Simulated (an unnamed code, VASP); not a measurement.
Two plane-wave programs on GaP

```
CELL_PARAMETERS angstrom
3.88121 0.00000 0.00000
-1.94060 3.36122 0.00000
0.00000 0.00000 18.29361
ATOMIC_POSITIONS crystal
Ga 0.33333 0.66667 0.26768
Ga 0.22222 0.77778 0.50147
P 0.66667 0.33333 0.24599
P 0.55556 0.44444 0.47977
```

Alike in both runs: task single point; functional PBE; dispersion D3(BJ); k mesh 9 × 9 × 1; occupations gaussian, width 0.05 eV; no spin polarisation.

|  | VASP | unnamed code |
| --- | --- | --- |
| version | VASP 6.6.1 | unnamed code |
| potentials or method | VASP PAW PBE potentials, release 64 (Ga_d, P), cutoff 400 eV | scalar-relativistic, plane waves, PAW |
| valence electrons in the cell | 36 | 36 |

```csv
,VASP,unnamed code,unnamed code less VASP
gap on the k mesh at the Fermi level (eV),0.88,0.86,-0.014
least direct gap on the mesh (eV),1.13,1.13,-0.008
rms of the force components (eV/Å),0.035,0.035,-0.0008
```

How long it took:

- unnamed code: 29 s of wall time on 1 thread of an Arm Neoverse N1, started by `dft run input.yaml --threads 1 --pin off --max-ram 3072MiB --backend cpu --events-out ev --progress --plain --runs-dir out`.

Each time is that of a single run on a shared host, so it is rough. A time includes anything else that the run computed. The unnamed code was a development build. These times show the scale of the cost.
